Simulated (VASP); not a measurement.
A run of VASP 6.6.1:

POSCAR

```
InSb
1.0
    0.0000000000      3.3310299814      3.3310299814
    3.3310299814      0.0000000000      3.3310299814
    3.3310299814      3.3310299814      0.0000000000
In Sb
1 1
Direct
    0.0000000000      0.0000000000      0.0000000000
    0.2500000000      0.2500000000      0.2500000000
```

Contents of INCAR.step1:

```
ALGO = Normal
EDIFF = 1E-5
ENCUT = 520
GGA = PE
ISIF = 2
ISMEAR = -1
LASPH = True
LCHARG = False
LREAL = False
LWAVE = True
NBANDS = 16
NELM = 100
PREC = Accurate
SIGMA = 0.05
```

The input INCAR.step2:

```
ALGO = Normal
EDIFF = 1E-6
ENCUT = 520
GGA = PE
HFSCREEN = 0.2079
ISIF = 2
ISMEAR = -1
ISTART = 1
LASPH = True
LCHARG = False
LHFCALC = True
LREAL = False
LWAVE = False
NBANDS = 16
NELM = 100
PREC = Accurate
PRECFOCK = Normal
SIGMA = 0.05
```

Contents of KPOINTS:

```
k-points
0
Gamma
  4 4 4
```

Potentials or basis: VASP PAW PBE potentials, release 64 (In_d, Sb).

The run is started by

```sh
$ cat potpaw_PBE.64/In_d/POTCAR potpaw_PBE.64/Sb/POTCAR > POTCAR
$ cp INCAR.step1 INCAR
$ mpirun -np 1 vasp_std > vasp.out
$ cp INCAR.step2 INCAR
$ mpirun -np 1 vasp_std > vasp.out
```

Hardware: 1 thread of Intel(R) Xeon(R) Platinum 8259CL CPU @ 2.50GHz (Skylake/Cascade Lake) (shared host).

**Question.** How long does it take, and how much memory?

**Answer.** Run time: 17 min on 1 thread of Intel(R) Xeon(R) Platinum 8259CL CPU @ 2.50GHz (Skylake/Cascade Lake) (shared host), peak memory 0.32 GiB. Counts: k points 8.
